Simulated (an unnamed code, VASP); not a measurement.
# Two plane-wave programs on SiC

```xyz
2
Lattice="3.0913 0.0000 0.0000 -1.5456 2.6771 0.0000 0.0000 0.0000 21.9906" Properties=species:S:1:pos:R:3 pbc="T T T"
Si   -1.5456    2.6771   14.6105
C     1.5456    0.8924   14.7392
```

Alike in both runs: task single point; functional PBE; dispersion D3(BJ); k mesh 12 × 12 × 1; occupations gaussian, width 0.04 eV; no spin polarisation.

|  | VASP | unnamed code |
| --- | --- | --- |
| version | VASP 6.6.1 | unnamed code |
| potentials or method | VASP PAW PBE potentials, release 64 (Si, C) | scalar-relativistic, plane waves, PAW |
| plane-wave cutoff (eV) | 520 | 420 |
| valence electrons in the cell | 8 | 8 |

The unnamed code gave:

- gap on the k mesh at the Fermi level (eV): 2.43
- least direct gap on the mesh (eV): 2.46
- rms of the force components (eV/Å): 0.413

Q: What did VASP give for the same quantities?

A: gap on the k mesh at the Fermi level (eV): 2.42; least direct gap on the mesh (eV): 2.45; rms of the force components (eV/Å): 0.416.

Atom by atom the forces differ by 0.003 eV/Å (rms over components).

Time and hardware:

- unnamed code: 1.8 s of wall time on 4 threads of an Arm Neoverse V1, started by `dft run input.yaml --threads 4 --pin off --max-ram 10240MiB --backend cpu --events-out ev --progress --plain --runs-dir out`.

Each run was timed once on a shared host, so it is rough. A time includes anything else that the run computed. The unnamed code was a development build. These times show the scale of the cost.
